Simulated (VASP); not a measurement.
HfS2: single point with PBEsol

System: HfS2, a slab with vacuum.

```
S Hf
1.0
     6.23460    0.00000    0.00000
    -3.11730    5.39932    0.00000
     0.00000    0.00000   24.22000
S Hf
6 3
Cartesian
  2.0782 3.5996 13.8150
  -1.0270 5.3893 13.8149
  5.2102 1.8053 13.8149
  1.0524 1.7930 16.6975
  4.1585 3.5968 16.6974
  1.0503 5.4044 16.6974
  0.0089 3.5980 15.2723
  0.0089 -0.0015 15.2512
  3.1261 1.7983 15.2437
```

```yaml
Program: VASP 6.6.1
Task: single point
Functional: PBEsol
Potentials_or_basis: VASP PAW PBE potentials, release 64 (S, Hf_pv)
Cutoff: 400 eV
k_mesh: 6 × 6 × 1
Occupations: gaussian, width 0.04 eV
Spin: no spin polarisation
Dipole_correction: yes
Further_INCAR_settings: ALGO = Normal; EDIFF = 1e-06; NBANDS = 43; NELMDL = -8
```

| Property | Result |
| --- | --- |
| Largest force | 0.029 eV/Å |
| Band gap on the k mesh | 1.14 eV |

Forces on the atoms (eV/Å):
```
S    0.028 -0.001  0.004
S   -0.013  0.026  0.005
S   -0.016 -0.024  0.005
S    0.001  0.004 -0.013
S    0.003 -0.002 -0.013
S   -0.003 -0.002 -0.013
Hf  -0.001  0.000 -0.002
Hf   0.000  0.000  0.005
Hf   0.000  0.000  0.020
```

Levels at points of the mesh, in eV from the valence-band top:
```
           k point  band 31  band 32  band 33  band 34  band 35  band 36
(0.00, 0.00, 0.00)    -0.97     0.00     0.00     1.99     1.99     2.74
(0.50, 0.00, 0.00)    -1.07    -0.61    -0.61     1.14     2.33     2.33
(0.00, 0.50, 0.00)    -1.07    -0.61    -0.61     1.14     2.33     2.33
(0.50, 0.50, 0.00)    -1.07    -0.61    -0.61     1.14     2.33     2.33
```

Wall time 20 min on 1 thread of Intel Xeon 8259CL, on a shared host, peak memory 0.8 GiB.

Caveat: the PAW data sets were made with another functional, which shifts forces and pressure a little; spin-orbit coupling is left out, which moves the levels of the heavy elements.
